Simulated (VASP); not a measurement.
# PtSe2 in VASP: settings compared

PtSe2 is run at these levels: PBEsol, LDA, r2SCAN; tasks: relaxation of cell and atoms.

Program: VASP 6.6.1. These are calculated values, not measurements. Logs are shortened: lines on timing, memory, paths and dates and some standing lists are left out, and cuts for length are marked.

## Step 1: The cell of the first run

The cell holds a slab with vacuum, 3 atoms: a = 3.748 Å, b = 3.748 Å, c = 30.062 Å, α = 90.00°, β = 90.00°, γ = 120.00°.

## Step 2: Relaxation of cell and atoms, PBEsol

The input, INCAR:

```
ALGO     = Normal         # electronic algorithm
DIPOL    = 0.5 0.5 0.299
EDIFF    = 1E-7           # SCF threshold, eV
EDIFFG   = -0.005         # ionic threshold
ENCUT    = 500            # plane-wave cutoff, eV
GGA      = PS             # functional
GGA_COMPAT= F            
IBRION   = 2              # ionic algorithm
IDIPOL   = 3            
ISIF     = 3              # what is computed and relaxed
ISMEAR   = -1             # smearing method
LASPH    = T              # aspherical terms in the spheres
LATTICE_CONSTRAINTS= .TRUE. .TRUE. .FALSE.
LCHARG   = F              # write CHGCAR
LDIPOL   = T            
LREAL    = F              # projectors in reciprocal space
LWAVE    = F              # write WAVECAR
NELM     = 120            # most SCF steps
NELMDL   = -8           
NELMIN   = 4            
NSW      = 80             # ionic steps
PREC     = Accurate       # precision mode
SIGMA    = 0.02           # smearing width, eV
```

The input, KPOINTS:

```
k-points
0
Gamma
  12 12 1
```

The input, POSCAR:

```
PtSe2
1.0
    3.7481639879      0.0000000000      0.0000000000
   -1.8740819939      3.2460052310      0.0000000000
    0.0000000000      0.0000000000     30.0620632936
Pt Se
1 2
Direct
    0.0000000000      0.0000000000      0.2993806484
    0.3333333333      0.6666666667      0.3428856157
    0.6666666667      0.3333333333      0.2558756811
```

Potentials or basis: VASP PAW PBE potentials, release 64 (Pt, Se).

Command:

```console
$ cat potpaw_PBE.64/Pt/POTCAR potpaw_PBE.64/Se/POTCAR > POTCAR
$ mpirun -np 1 vasp_std > vasp.out
```

OUTCAR:

```text
EDIFF = 1E-7
   EDIFFG = -0.005
   ENCUT = 500
   GGA = PS
   IBRION = 2
   ISIF = 3
   ISMEAR = -1
   LASPH = T
   LREAL = F
   NELM = 120
   NELMDL = -8
   NELMIN = 4
   NSW = 80
   PREC = Accurate

 ion  position               nearest neighbor table
   1  0.000  0.000  0.299-   2 2.53   3 2.53   2 2.53   3 2.53   2 2.53   3 2.53
   2  0.333  0.667  0.343-   1 2.53   1 2.53   1 2.53
   3  0.667  0.333  0.256-   1 2.53   1 2.53   1 2.53

  LATTYP: Found a hexagonal cell.
 ALAT       =     3.7481639879
 C/A-ratio  =     8.0204770631

  Lattice vectors:

 A1 = (   3.7481639879,   0.0000000000,   0.0000000000)
 A2 = (  -1.8740819939,   3.2460052310,   0.0000000000)
 A3 = (   0.0000000000,   0.0000000000,  30.0620632936)

Analysis of symmetry for initial positions (statically):
=====================================================================
 Subroutine PRICEL returns:
 Original cell was already a primitive cell.

 Routine SETGRP: Setting up the symmetry group for a
 hexagonal supercell.

 Subroutine GETGRP returns: Found 12 space group operations
 (whereof  6 operations were pure point group operations)
 out of a pool of 24 trial point group operations.

The static configuration has the point symmetry C_3v.
 The point group associated with its full space group is D_3d.

Analysis of symmetry for dynamics (positions and initial velocities):
=====================================================================
 Subroutine PRICEL returns:
 Original cell was already a primitive cell.

 Routine SETGRP: Setting up the symmetry group for a
 hexagonal supercell.

 Subroutine GETGRP returns: Found 12 space group operations
 (whereof  6 operations were pure point group operations)
 out of a pool of 24 trial point group operations.

The dynamic configuration has the point symmetry C_3v.
 The point group associated with its full space group is D_3d.

 Subroutine INISYM returns: Found 12 space group operations
 (whereof  6 operations are pure point group operations),
 and found     1 'primitive' translations

----------------------------------------------------------------------------------------

                                     Primitive cell

  volume of cell :     365.7519

  direct lattice vectors                    reciprocal lattice vectors
     3.748163988  0.000000000  0.000000000     0.266797291  0.154035488  0.000000000
    -1.874081994  3.246005231  0.000000000     0.000000000  0.308070976  0.000000000
     0.000000000  0.000000000 30.062063294     0.000000000  0.000000000  0.033264516
[... 122 lines left out ...]

 Free energy of the ion-electron system (eV)
  ---------------------------------------------------
  ext. energy  EPLUGINS =         0.00000000
  ---------------------------------------------------
  free energy    TOTEN  =       -15.75276676 eV

  energy without entropy =      -15.75276676  energy(sigma->0) =      -15.75276676

------------------------ aborting loop because EDIFF is reached ----------------------------------------

  FORCE on cell =-STRESS in cart. coord.  units (eV):
  Direction    XX          YY          ZZ          XY          YZ          ZX
  --------------------------------------------------------------------------------------
  -------------------------------------------------------------------------------------
  Total       -1.8421575     -1.8421575     -1.1855543     -0.0000000      0.0000000      0.0000000
  in kB       -8.0695766     -8.0695766     -5.1933242     -0.0000000      0.0000000      0.0000000
  external PRESSURE =      -7.1108258 kB  Pullay stress =       0.0000000 kB
[... 129 lines left out ...]
  FREE ENERGIE OF THE ION-ELECTRON SYSTEM (eV)
  ---------------------------------------------------
  free  energy   TOTEN  =       -15.7821658647 eV

  energy  without entropy=      -15.7821658647  energy(sigma->0) =      -15.78216586

 dipolmoment           0.000000      0.000000     -0.000001 electrons x Angstroem

--------------------------------------- Ionic step        5  -------------------------------------------

 number of electron      22.0000000 magnetization

------------------------ aborting loop because EDIFF is reached ----------------------------------------
[... 143 lines left out ...]
--------------------------------------- Ionic step        9  -------------------------------------------

 number of electron      22.0000000 magnetization

 dipolmoment           0.000000      0.000000      0.000001 electrons x Angstroem

 Free energy of the ion-electron system (eV)
  ---------------------------------------------------
  ext. energy  EPLUGINS =         0.00000000
  ---------------------------------------------------
  free energy    TOTEN  =       -15.78219193 eV

  energy without entropy =      -15.78219193  energy(sigma->0) =      -15.78219193

 E-fermi :  -3.3786     XC(G=0):  -2.2522

 val. band max:       -3.8428188812   @ k =   0.0833  -0.0000   0.0000
 cond. band min:      -2.4358825195   @ k =   0.2500   0.0000   0.0000
 fundamental gap:      1.4069363617
 Fermi energy:        -3.3785693039

 k-point     1 :       0.0000    0.0000    0.0000
  band No.  band energies     occupation
      1     -18.0400      2.00000
      2     -16.1157      2.00000
      3      -9.1186      2.00000
      4      -9.1186      2.00000
      5      -9.0605      2.00000
      6      -6.7913      2.00000
      7      -6.7913      2.00000
      8      -5.0800      2.00000
      9      -4.4734      2.00000
     10      -3.8460      2.00000
     11      -3.8460      2.00000
     12      -0.7652      0.00000
     13      -0.7652      0.00000
     14       0.7908      0.00000
[... 313 lines left out ...]
      4      -8.8951      2.00000
      5      -8.8951      2.00000
      6      -7.3672      2.00000
      7      -7.3672      2.00000
      8      -6.4517      2.00000
      9      -6.1631      2.00000
     10      -4.8306      2.00000
     11      -4.8306      2.00000
     12      -2.0151      0.00000
     13      -2.0151      0.00000
     14       2.3484      0.00000
     15       4.3761      0.00000

------------------------ aborting loop because EDIFF is reached ----------------------------------------

 vacuum level on the upper side and lower side of the slab       (xc-potential included)        -0.007        -0.007

  FORCE on cell =-STRESS in cart. coord.  units (eV):
  Direction    XX          YY          ZZ          XY          YZ          ZX
  --------------------------------------------------------------------------------------
  -------------------------------------------------------------------------------------
  Total        0.0005756      0.0005756     -0.0161330      0.0000000     -0.0000000     -0.0000000
  in kB        0.0025872      0.0025872     -0.0725133      0.0000000     -0.0000000     -0.0000000
  external PRESSURE =      -0.0224463 kB  Pullay stress =       0.0000000 kB
[... 18 lines left out ...]
  FREE ENERGIE OF THE ION-ELECTRON SYSTEM (eV)
  ---------------------------------------------------
  free  energy   TOTEN  =       -15.7821919251 eV

  energy  without entropy=      -15.7821919251  energy(sigma->0) =      -15.78219193

 reached required accuracy - stopping structural energy minimisation

 vacuum level on the upper side and lower side of the slab         1.878         1.878
```

OSZICAR:

```text
N       E                     dE             d eps       ncg     rms          rms(c)
DAV:   1     0.176297566037E+03    0.17630E+03   -0.65893E+03   570   0.985E+02
DAV:   2     0.520611378005E+01   -0.17109E+03   -0.16421E+03   985   0.170E+02
DAV:   3    -0.163339547198E+02   -0.21540E+02   -0.21441E+02   780   0.784E+01
[... 99 lines left out ...]
DAV:   1    -0.157822040764E+02   -0.18607E-04   -0.18242E-03   570   0.289E-01    0.273E-02
DAV:   2    -0.157821947182E+02    0.93582E-05   -0.11878E-04   689   0.954E-02    0.106E-02
DAV:   3    -0.157821924844E+02    0.22338E-05   -0.56801E-06   703   0.219E-02    0.531E-03
DAV:   4    -0.157821919351E+02    0.54927E-06   -0.37811E-06   731   0.130E-02    0.283E-03
DAV:   5    -0.157821919251E+02    0.10005E-07   -0.62863E-08   565   0.213E-03
   9 F= -.15782192E+02 E0= -.15782192E+02  d E =-.164479E-04
```

CONTCAR:

```text
PtSe2
   1.00000000000000
     3.7002316509894468   -0.0000000000007398    0.0000000000000000
    -1.8501158254460033    3.2044946095758182    0.0000000000000000
     0.0000000000000000    0.0000000000000000   30.0620632936000014
  Pt              Se
     1     2
Direct
     0.0000000000000000    0.0000000000000000    0.2993806484000032
     0.3333333332999970    0.6666666667000030    0.3425039947785207
     0.6666666667000030    0.3333333332999970    0.2562573020214786

  0.00000000E+00  0.00000000E+00  0.00000000E+00
  0.00000000E+00  0.00000000E+00  0.00000000E+00
  0.00000000E+00  0.00000000E+00  0.00000000E+00
```

Wall time 6 min (1 thread of Intel Xeon 6975P-C (Granite Rapids), shared host); peak memory 0.53 GiB.

What came out:

- Free energy: -15.7822 eV
- Relaxed cell: a = 3.700 Å, b = 3.700 Å, c = 30.062 Å, α = 90.00°, β = 90.00°, γ = 120.00°
- Space group after relaxing (to 0.1 Å): P-3m1 (No. 164)
- Energy gained by relaxing: 9.8 meV/atom
- Ionic steps: 9
- Band gap on the k mesh: 1.41 eV (least direct gap 1.63 eV)

Step by step:
| step | energy change (eV) | largest force (eV/Å) | pressure (GPa) | volume (Å³) |
| --- | --- | --- | --- | --- |
| 1 | 0.0000 | 0.4475 | -0.71 | 365.75 |
| 2 | 0.0206 | 0.6261 | 1.06 | 344.40 |
| 3 | -0.0294 | 0.0147 | -0.01 | 356.22 |
| 4 | -0.0294 | 0.0053 | 0.00 | 356.03 |
| 5 | -0.0294 | 0.0137 | -0.01 | 356.34 |
| 6 | -0.0294 | 0.0113 | -0.01 | 356.25 |
| 7 | -0.0294 | 0.0116 | -0.01 | 356.26 |
| 8 | -0.0294 | 0.0073 | -0.01 | 356.33 |
| 9 | -0.0294 | 0.0003 | 0.00 | 356.46 |

Final structure:
```
Pt Se
1.0
     3.70023    0.00000    0.00000
    -1.85012    3.20449    0.00000
     0.00000    0.00000   30.06206
Pt Se
1 2
Direct
  0.00000 0.00000 0.29938
  0.33333 0.66667 0.34250
  0.66667 0.33333 0.25626
```

Caveat: the relaxation moved the vacuum too, so the length across it says nothing of the material; the PAW data sets were made with another functional, which shifts forces and pressure a little; spin-orbit coupling is left out, which moves the levels of the heavy elements.

## Step 3: Relaxation of cell and atoms, LDA

The input, INCAR:

```
SYSTEM = PtSe2
ALGO = Normal
DIPOL = 0.5 0.5 0.299
EDIFF = 1E-7
EDIFFG = -0.005
ENCUT = 500
GGA = CA
GGA_COMPAT = .FALSE.
IBRION = 2
IDIPOL = 3
ISIF = 3
ISMEAR = -1
LASPH = .TRUE.
LATTICE_CONSTRAINTS = .TRUE. .TRUE. .FALSE.
LCHARG = .FALSE.
LDIPOL = .TRUE.
LREAL = .FALSE.
LWAVE = .FALSE.
NELM = 120
NELMDL = -8
NELMIN = 4
NSW = 80
PREC = Accurate
SIGMA = 0.02
```

The input, KPOINTS:

```
k-points
0
G
  12 12 1
  0 0 0
```

POSCAR is that of step 2.

Potentials or basis: VASP PAW LDA potentials, release 64 (Pt, Se).

Command:

```console
$ cat potpaw_LDA.64/Pt/POTCAR potpaw_LDA.64/Se/POTCAR > POTCAR
$ mpirun -np 1 vasp_std > vasp.out
```

Run time: 5 min. Hardware: 1 thread of Intel Xeon 6975P-C (Granite Rapids), shared host; peak memory 0.41 GiB.

It converged, with:

| Item | Value |
| --- | --- |
| Free energy | -16.8116 eV |
| Relaxed cell | a = 3.675 Å, b = 3.675 Å, c = 30.062 Å, α = 90.00°, β = 90.00°, γ = 120.00° |
| Space group after relaxing (to 0.1 Å) | P-3m1 (No. 164) |
| Energy gained by relaxing | 21.6 meV/atom |
| Ionic steps | 6 |
| Band gap on the k mesh | 1.37 eV (least direct gap 1.63 eV) |

Forces on the atoms (eV/Å):
```
Pt   0.000  0.000  0.000
Se   0.000  0.000 -0.003
Se   0.000  0.000  0.003
```

The path:
```csv
step,energy change (eV),largest force (eV/Å),pressure (GPa),volume (Å³)
1,0.0000,0.6537,-1.06,365.75
2,0.0569,1.0471,1.77,334.11
3,-0.0649,0.0139,-0.02,351.84
4,-0.0649,0.0002,0.00,351.57
5,-0.0649,0.0067,-0.01,351.75
6,-0.0649,0.0029,0.00,351.65
```

Final structure:
```
Pt Se
1.0
     3.67520    0.00000    0.00000
    -1.83760    3.18282    0.00000
     0.00000    0.00000   30.06206
Pt Se
1 2
Direct
  0.00000 0.00000 0.29938
  0.33333 0.66667 0.34242
  0.66667 0.33333 0.25634
```

Levels at points of the mesh, in eV from the valence-band top:
```csv
k point,band 9,band 10,band 11,band 12,band 13,band 14
"(0.00, 0.00, 0.00)",-0.71,0.00,0.00,3.12,3.12,4.60
"(0.50, 0.00, 0.00)",-2.04,-1.92,-1.49,2.50,2.84,4.69
```

Caveat: the relaxation moved the vacuum too, so the length across it says nothing of the material; spin-orbit coupling is left out, which moves the levels of the heavy elements.

## Step 4: Relaxation of cell and atoms, r2SCAN

POSCAR is that of step 3.

The input, INCAR.step1:

```
SYSTEM = PtSe2
ALGO = Normal ; DIPOL = 0.5 0.5 0.299
EDIFF = 1E-5 ; EDIFFG = -0.005
ENCUT = 550 ; GGA = PE
GGA_COMPAT = .False. ; IBRION = 2
IDIPOL = 3 ; ISIF = 3
ISMEAR = -1 ; LASPH = .True.
LATTICE_CONSTRAINTS = .TRUE. .TRUE. .FALSE. ; LCHARG = .False.
LDIPOL = .True. ; LREAL = .False.
LWAVE = .True. ; NELM = 120
NELMDL = -8 ; NELMIN = 4
NSW = 100 ; PREC = Accurate
SIGMA = 0.02
```

The input, INCAR.step2:

```
SYSTEM = PtSe2
ALGO = Normal ; DIPOL = 0.5 0.5 0.299
EDIFF = 1E-7 ; EDIFFG = -0.005
ENCUT = 550 ; GGA_COMPAT = .False.
IBRION = 2 ; IDIPOL = 3
ISIF = 3 ; ISMEAR = -1
ISTART = 1 ; LASPH = .True.
LATTICE_CONSTRAINTS = .TRUE. .TRUE. .FALSE. ; LCHARG = .False.
LDIPOL = .True. ; LMIXTAU = .True.
LREAL = .False. ; LWAVE = .False.
METAGGA = R2SCAN ; NELM = 120
NELMIN = 4 ; NSW = 80
PREC = Accurate ; SIGMA = 0.02
```

The input, KPOINTS:

```
k-points
0
Gamma
  12 12 1
  0 0 0
```

Potentials or basis: VASP PAW PBE potentials, release 64 (Pt, Se).

Command:

```console
$ cat potpaw_PBE.64/Pt/POTCAR potpaw_PBE.64/Se/POTCAR > POTCAR
$ cp INCAR.step1 INCAR
$ mpirun -np 1 vasp_std > vasp.out
$ cp INCAR.step2 INCAR
$ mpirun -np 1 vasp_std > vasp.out
```

Run time: 85 min. Hardware: 1 thread of Intel Xeon 6975P-C (Granite Rapids), shared host; peak memory 0.7 GiB.

Results (log left out):

| Item | Value |
| --- | --- |
| Free energy | -81.4434 eV |
| Relaxed cell | a = 3.704 Å, b = 3.704 Å, c = 30.062 Å, α = 90.00°, β = 90.00°, γ = 120.00° |
| Space group after relaxing (to 0.1 Å) | P-3m1 (No. 164) |
| Energy gained by relaxing | 4.4 meV/atom |
| Ionic steps | 5 |
| Band gap on the k mesh | 1.60 eV (least direct gap 1.88 eV) |

The path:
| step | energy change (eV) | largest force (eV/Å) | pressure (GPa) | volume (Å³) |
| --- | --- | --- | --- | --- |
| 1 | 0.0000 | 0.1546 | -0.42 | 365.75 |
| 2 | 0.0068 | 0.4483 | 0.64 | 351.43 |
| 3 | -0.0117 | 0.1007 | 0.03 | 359.29 |
| 4 | -0.0125 | 0.0707 | 0.02 | 358.64 |
| 5 | -0.0132 | 0.0011 | 0.00 | 357.09 |

Final structure:
```
Pt Se
1.0
     3.70353    0.00000    0.00000
    -1.85176    3.20735    0.00000
     0.00000    0.00000   30.06206
Pt Se
1 2
Direct
  0.00000 0.00000 0.29938
  0.33333 0.66667 0.34325
  0.66667 0.33333 0.25551
```

Levels at points of the mesh, in eV from the valence-band top:
```tsv
k point	band 8	band 9	band 10	band 11	band 12	band 13	band 14	band 15
(0.00, 0.00, 0.00)	-1.32	-0.64	0.00	0.00	3.18	3.18	5.28	5.86
(0.50, 0.00, 0.00)	-2.42	-2.05	-1.86	-1.49	2.63	2.91	5.11	6.79
```

Caveat: the relaxation moved the vacuum too, so the length across it says nothing of the material; the PAW data sets were made with another functional, which shifts forces and pressure a little; spin-orbit coupling is left out, which moves the levels of the heavy elements.

## Step 5: The runs side by side

```tsv
level	potentials or basis	cutoff (eV)	gap on the mesh (eV)	relaxed volume (Å³/atom)
PBEsol	VASP PAW PBE potentials, release 64 (Pt, Se)	500	1.41	118.82
LDA	VASP PAW LDA potentials, release 64 (Pt, Se)	500	1.37	117.22
r2SCAN	VASP PAW PBE potentials, release 64 (Pt, Se)	550	1.60	119.03
```

Alike in all rows: task relaxation of cell and atoms; no spin polarisation; cell relaxed; k mesh 12 × 12 × 1; smearing fermi-dirac 0.02 eV.

Caveats: the relaxation moved the vacuum too, so the length across it says nothing of the material; spin-orbit coupling is left out, which moves the levels of the heavy elements; the PAW data sets were made with another functional, which shifts forces and pressure a little (at least some runs).

Absolute energies hang on the potentials; compare differences alone.
